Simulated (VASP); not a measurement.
# Y (P6_3/mmc) in VASP: single point with r2SCAN

Aim: the single point of Y with r2SCAN.

All numbers are computed with VASP 6.6.1; they aren't measurements. Logs are shortened: lines on timing, memory, paths and dates and some standing lists are left out, and cuts for length are marked.

### Step 1. The cell of the first run

Symmetry: P6_3/mmc, No. 194, hexagonal system. The conventional cell has a = 3.623 Å, b = 3.623 Å, c = 5.693 Å, α = 90.00°, β = 90.00°, γ = 120.00°. Within 4.6 Å of Y (site symmetry -6m2) lie 12 Y at 3.53 to 3.62 Å.

### Step 2. Single point, r2SCAN

Contents of POSCAR:

```
Y
1.0
    3.6233702600      0.0000000000      0.0000000000
   -1.8116851300      3.1379296400      0.0000000000
    0.0000000000      0.0000000000      5.6928457600
Y
2
Direct
    0.3333300000      0.6666700000      0.2500000000
    0.6666600000      0.3333300000      0.7500000000
```

Contents of INCAR.step1:

```
ALGO = Normal
EDIFF = 1E-5
ENCUT = 550
GGA = PE
GGA_COMPAT = False
ISMEAR = -1
LASPH = True
LCHARG = False
LREAL = False
LWAVE = True
NBANDS = 18
NELM = 120
PREC = Accurate
SIGMA = 0.1
```

Contents of INCAR.step2:

```
ALGO = Normal
EDIFF = 1E-6
ENCUT = 550
GGA_COMPAT = False
ISIF = 2
ISMEAR = -1
ISTART = 1
LASPH = True
LCHARG = False
LMIXTAU = True
LREAL = False
LWAVE = False
METAGGA = R2SCAN
NBANDS = 18
NELM = 120
PREC = Accurate
SIGMA = 0.1
```

Contents of KPOINTS:

```
k-points
0
Gamma
  11 11 6
```

Potentials or basis: VASP PAW PBE potentials, release 64 (Y_sv).

On the command line:

```sh
$ cat potpaw_PBE.64/Y_sv/POTCAR > POTCAR
$ cp INCAR.step1 INCAR
$ mpirun -np 1 vasp_std > vasp.out
$ cp INCAR.step2 INCAR
$ mpirun -np 1 vasp_std > vasp.out
```

OUTCAR:

```text
EDIFF = 1E-6
   ENCUT = 550
   ISIF = 2
   ISMEAR = -1
   ISTART = 1
   LASPH = True
   LREAL = False
   METAGGA = R2SCAN
   NELM = 120
   PREC = Accurate

 ion  position               nearest neighbor table
   1  0.333  0.667  0.250-   2 3.53   2 3.53   2 3.53   2 3.53   2 3.53   2 3.53
   2  0.667  0.333  0.750-   1 3.53   1 3.53   1 3.53   1 3.53   1 3.53   1 3.53

  LATTYP: Found a hexagonal cell.
 ALAT       =     3.6233702600
 C/A-ratio  =     1.5711465711

  Lattice vectors:

 A1 = (   3.6233702600,   0.0000000000,   0.0000000000)
 A2 = (  -1.8116851300,   3.1379296400,   0.0000000000)
 A3 = (   0.0000000000,   0.0000000000,   5.6928457600)

Analysis of symmetry for initial positions (statically):
=====================================================================
 Subroutine PRICEL returns:
 Original cell was already a primitive cell.

 Routine SETGRP: Setting up the symmetry group for a
 hexagonal supercell.

 Subroutine GETGRP returns: Found  8 space group operations
 (whereof  2 operations were pure point group operations)
 out of a pool of 24 trial point group operations.

The static configuration has the point symmetry C_2 .
 The point group associated with its full space group is D_2h.

Analysis of symmetry for dynamics (positions and initial velocities):
=====================================================================
 Subroutine PRICEL returns:
 Original cell was already a primitive cell.

 Routine SETGRP: Setting up the symmetry group for a
 hexagonal supercell.

 Subroutine GETGRP returns: Found  8 space group operations
 (whereof  2 operations were pure point group operations)
 out of a pool of 24 trial point group operations.

The dynamic configuration has the point symmetry C_2 .
 The point group associated with its full space group is D_2h.

 Subroutine INISYM returns: Found  8 space group operations
 (whereof  2 operations are pure point group operations),
 and found     1 'primitive' translations

----------------------------------------------------------------------------------------

                                     Primitive cell

  volume of cell :      64.7270

  direct lattice vectors                    reciprocal lattice vectors
     3.623370260  0.000000000  0.000000000     0.275986148  0.159340730  0.000000000
    -1.811685130  3.137929640  0.000000000     0.000000000  0.318681460  0.000000000
     0.000000000  0.000000000  5.692845760     0.000000000  0.000000000  0.175659071

  length of vectors
     3.623370260  3.623369349  5.692845760     0.318681380  0.318681460  0.175659071

  position of ions in fractional coordinates (direct lattice)
     0.333330000  0.666670000  0.250000000
     0.666660000  0.333330000  0.750000000

  ion indices of the primitive-cell ions
   primitive index   ion index
                 1           1
                 2           2

----------------------------------------------------------------------------------------

 KPOINTS: k-points

Automatic generation of k-mesh.
 Grid dimensions read from file:
 generate k-points for:   11   11    6

 Generating k-lattice:

  Cartesian coordinates                     Fractional coordinates (reciprocal lattice)
     0.025089650  0.014485521  0.000000000     0.090909091  0.000000000  0.000000000
     0.000000000  0.028971042  0.000000000     0.000000000  0.090909091  0.000000000
     0.000000000  0.000000000  0.029276512     0.000000000  0.000000000  0.166666667

  Length of vectors
     0.028971035  0.028971042  0.029276512

  Shift w.r.t. Gamma in fractional coordinates (k-lattice)
     0.000000000  0.000000000  0.000000000

 Subroutine IBZKPT returns following result:
 ===========================================

 Found    144 irreducible k-points:

 Following reciprocal coordinates:
            Coordinates               Weight
  0.000000  0.000000  0.000000      1.000000
  0.090909 -0.000000  0.000000      4.000000
  0.000000  0.090909  0.000000      2.000000
  0.181818  0.000000  0.000000      4.000000
  0.000000  0.181818  0.000000      2.000000
  0.272727 -0.000000  0.000000      4.000000
[... 16 lines left out ...]
  0.454545  0.090909  0.000000      4.000000
 -0.090909 -0.454545  0.000000      2.000000
 [... further k-points ...]
   k-points           NKPTS =    144   k-points in BZ     NKDIM =    144   number of bands    NBANDS=     18
   number of dos      NEDOS =    301   number of ions     NIONS =      2
   total plane-waves  NPLWV =  37632
   dimension x,y,z NGX =    28 NGY =   28 NGZ =   48
   dimension x,y,z NGXF=    56 NGYF=   56 NGZF=   96
   ions per type =               2
   NGX,Y,Z   is equivalent  to a cutoff of  12.85, 12.85, 14.02 a.u.
   NGXF,Y,Z  is equivalent  to a cutoff of  25.69, 25.69, 28.03 a.u.
 SYSTEM =  unknown system
   PREC   = accura    normal or accurate (medium, high low for compatibility)
   ISTART =      1    job   : 0-new  1-cont  2-samecut
   ICHARG =      0    charge: 1-file 2-atom 10-const
   ISPIN  =      1    spin polarized calculation?
   LNONCOLLINEAR =      F non collinear calculations
   LSORBIT =      F    spin-orbit coupling
   LASPH  =      T    aspherical Exc in radial PAW
   ENCUT  =  550.0 eV  40.42 Ry    6.36 a.u.   6.93  6.93 10.89*2*pi/ulx,y,z
   NELM   =    120;   NELMIN=  2; NELMDL=  0     # of ELM steps
   EDIFF  = 0.1E-05   stopping-criterion for ELM
   LREAL  =      F    real-space projection
   EDIFFG = 0.1E-04   stopping-criterion for IOM
   NSW    =      0    number of steps for IOM
   IBRION =     -1    ionic relax: 0-MD 1-quasi-New 2-CG
   NFREE  =      0    steps in history (QN), initial steepest desc. (CG)
   ISIF   =      2    stress and relaxation
   ISYM   =      2    0-nonsym 1-usesym 2-fastsym
   POTIM  = 0.5000    time-step for ionic-motion
   TEBEG  =    0.0;   TEEND  =   0.0 temperature during run
   PSTRESS=    0.0 pullay stress
   NELECT =      22.0000    total number of electrons
   NUPDOWN=      -1.0000    fix difference up-down
   EMIN   =  10.00;   EMAX   =-10.00  energy-range for DOS
   EFERMI =   0.00;   METHOD = LEGACY
   ISMEAR =    -1;   SIGMA  =   0.10  broadening in eV -4-tet -1-fermi 0-gaus
   EFERMI_NEDOS =   21; number of points for ismear=-14 and -15
   IALGO  =     38    algorithm
   IMIX   =      4    mixing-type and parameters
     AMIX     =   0.40;   BMIX     =  1.00
     AMIX_MAG =   1.60;   BMIX_MAG =  1.00
  volume/ion in A,a.u.               =      32.36       218.40
  Fermi-wavevector in a.u.,A,eV,Ry     =   1.142494  2.159001 17.759585  1.305293
  Thomas-Fermi vector in A             =   2.279192
   LORBIT       =      0    0 simple, 1 ext, 2 COOP (PROOUT), +10 PAW based schemes
   METAGGA = R2SCAN    functional components
   LHFCALC =     F    Hartree Fock is set to
   AEXX    =    0.0000 exact exchange contribution
   IVDW    =     0    specifies the selected vdW correction
   LEPSILON=     F    determine dielectric tensor
   LRPA    =     F    only Hartree local field effects (RPA)
 non-spin polarized calculation
  energy-cutoff  :      550.00
  volume of cell :       64.73
 maximum number of plane-waves:      1913
   NGX = 13   NGY = 13   NGZ = 21

 number of electron      22.0000000 magnetization

 Free energy of the ion-electron system (eV)
  ---------------------------------------------------
  ext. energy  EPLUGINS =         0.00000000
  ---------------------------------------------------
  free energy    TOTEN  =       -40.58977053 eV

  energy without entropy =      -40.47602490  energy(sigma->0) =      -40.53289772

 E-fermi :   3.1074     XC(G=0): -10.1311

 val. band max:        3.1027155567   @ k =  -0.3636   0.1818   0.0000
 cond. band min:       3.1103524863   @ k =   0.1818   0.0909   0.3333
 fundamental gap:      0.0076369296
 Fermi energy:         3.1074399283

 k-point     1 :       0.0000    0.0000    0.0000
  band No.  band energies     occupation
      1     -41.0270      2.00000
      2     -40.9425      2.00000
      3     -20.6919      2.00000
      4     -20.1542      2.00000
      5     -20.1542      2.00000
      6     -20.0597      2.00000
[... 10 lines left out ...]
     17       6.2872      0.00000
     18       6.2872      0.00000

 k-point     2 :       0.0909   -0.0000    0.0000
  band No.  band energies     occupation
      1     -41.0222      2.00000
      2     -40.9408      2.00000
      3     -20.6756      2.00000
      4     -20.1873      2.00000
      5     -20.1654      2.00000
      6     -20.0944      2.00000
[... 10 lines left out ...]
     17       6.0270      0.00000
     18       6.1036      0.00000

 k-point     3 :       0.0000    0.0909    0.0000
  band No.  band energies     occupation
      1     -41.0222      2.00000
      2     -40.9408      2.00000
      3     -20.6756      2.00000
      4     -20.1873      2.00000
      5     -20.1654      2.00000
      6     -20.0944      2.00000
[... 10 lines left out ...]
     17       6.0269      0.00000
     18       6.1036      0.00000

 k-point     4 :       0.1818    0.0000    0.0000
  band No.  band energies     occupation
      1     -41.0091      2.00000
      2     -40.9364      2.00000
      3     -20.6294      2.00000
      4     -20.2765      2.00000
      5     -20.1942      2.00000
      6     -20.1845      2.00000
[... 375 lines left out ...]
      4     -20.4404      2.00000
      5     -20.4280      2.00000
      6     -20.2876      2.00000
[... 10 lines left out ...]
     17       8.1968      0.00000
     18       8.7945      0.00000

 k-point    23 :       0.4545    0.0909    0.0000
  band No.  band energies     occupation
      1     -40.9555      2.00000
      2     -40.9301      2.00000
      3     -20.5651      2.00000
      4     -20.4515      2.00000
      5     -20.4037      2.00000
      6     -20.3009      2.00000
[... 10 lines left out ...]
     17       8.6117      0.00000
     18       8.9854      0.00000

 k-point    24 :      -0.0909   -0.4545    0.0000
  band No.  band energies     occupation
      1     -40.9555      2.00000
      2     -40.9301      2.00000
      3     -20.5651      2.00000
      4     -20.4515      2.00000
      5     -20.4037      2.00000
      6     -20.3009      2.00000
[... 10 lines left out ...]
     17       8.6117      0.00000
     18       8.9854      0.00000

 [... further k-points ...]

------------------------ aborting loop because EDIFF is reached ----------------------------------------

  FORCE on cell =-STRESS in cart. coord.  units (eV):
  Direction    XX          YY          ZZ          XY          YZ          ZX
  --------------------------------------------------------------------------------------
  -------------------------------------------------------------------------------------
  Total        0.7619505      0.7620205      0.4528135      0.0000000      0.0000000      0.0000000
  in kB       18.8604493     18.8621807     11.2084265      0.0000000      0.0000000      0.0000000
  external PRESSURE =      16.3103522 kB  Pullay stress =       0.0000000 kB

 VOLUME and BASIS-vectors are now :
 -----------------------------------------------------------------------------
  energy-cutoff  :      550.00
  volume of cell :       64.73
      direct lattice vectors                 reciprocal lattice vectors
     3.623370260  0.000000000  0.000000000     0.275986148  0.159340730  0.000000000
    -1.811685130  3.137929640  0.000000000     0.000000000  0.318681460  0.000000000
     0.000000000  0.000000000  5.692845760     0.000000000  0.000000000  0.175659071

 POSITION                                       TOTAL-FORCE (eV/Angst)
 -----------------------------------------------------------------------------------
     -0.00002      2.09196      1.42321         0.000000     -0.000024      0.000000
      1.81167      1.04597      4.26963         0.000000      0.000024      0.000000
 -----------------------------------------------------------------------------------
    total drift:                                0.000000      0.000000     -0.000000

  FREE ENERGIE OF THE ION-ELECTRON SYSTEM (eV)
  ---------------------------------------------------
  free  energy   TOTEN  =       -40.5897705310 eV

  energy  without entropy=      -40.4760249028  energy(sigma->0) =      -40.53289772
```

Run time: 15 min. Hardware: 1 thread of Intel Xeon 8259CL, shared host; peak memory 0.3 GiB.

What came out:

```yaml
Free_energy: -40.5898 eV
Pressure: 1.6 GPa
Band_gap_on_the_k_mesh: zero (bands 11 and 12 overlap by 1.61 eV)
```

Levels at points of the mesh, in eV from the Fermi level:
| k point | band 7 | band 8 | band 9 | band 10 | band 11 | band 12 | band 13 | band 14 | band 15 | band 16 |
| --- | --- | --- | --- | --- | --- | --- | --- | --- | --- | --- |
| (0.00, 0.00, 0.00) | -23.17 | -23.15 | -4.93 | -1.91 | 0.78 | 2.01 | 2.01 | 2.35 | 2.69 | 2.69 |
| (0.00, 0.00, 0.50) | -23.21 | -23.21 | -3.42 | -3.42 | 1.07 | 1.07 | 1.94 | 1.94 | 1.94 | 1.94 |

Caveat: the PAW data sets were made with another functional, which shifts forces and pressure a little.
